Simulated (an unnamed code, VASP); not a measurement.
# One calculation of GaO, two programs

```
CELL_PARAMETERS angstrom
3.10125 0.00000 0.00000
-1.55062 2.68576 0.00000
0.00000 0.00000 14.54988
ATOMIC_POSITIONS crystal
Ga 0.33333 0.66667 0.41393
Ga 0.33333 0.66667 0.58607
Ga 0.00000 0.00000 0.08607
Ga 0.00000 0.00000 0.91393
O 0.66667 0.33333 0.13631
O 0.66667 0.33333 0.86369
O 0.00000 0.00000 0.36366
O 0.00000 0.00000 0.63634
```

Alike in both runs: task relaxation of cell and atoms; functional PBE; k mesh 12 × 12 × 2; no spin polarisation.

|  | VASP | unnamed code |
| --- | --- | --- |
| version | VASP 6.6.1 | unnamed code |
| potentials or method | VASP PAW PBE potentials, release 64 (Ga_d, O) | scalar-relativistic, plane waves, PAW |
| plane-wave cutoff (eV) | 600 | 420 |
| occupations | gaussian, width 0.01 eV | fixed |
| valence electrons in the cell | 76 | 76 |

|  | VASP | unnamed code | unnamed code less VASP |
| --- | --- | --- | --- |
| gap on the k mesh at the Fermi level, each at its own relaxed structure (eV) | 1.21 | 1.32 | +0.113 |
| relaxed volume (Å³/atom) | 14.68 | 15.26 | +0.580 |
| relaxed length of the cell vector where the two differ most in proportion (Å) | 14.065 | 14.663 | +0.5983 |

How long it took:

- unnamed code: 65 s of wall time on 2 threads of an Intel Xeon 6975P-C (Granite Rapids), started by `dft run input.yaml --threads 2 --pin off --max-ram 6144MiB --backend cpu --events-out ev --progress --plain --runs-dir out`.

Each run was timed once on a host shared with other jobs, which can slow it. The unnamed code's time covers its whole relaxation, of 11 steps. The unnamed code was a development build.
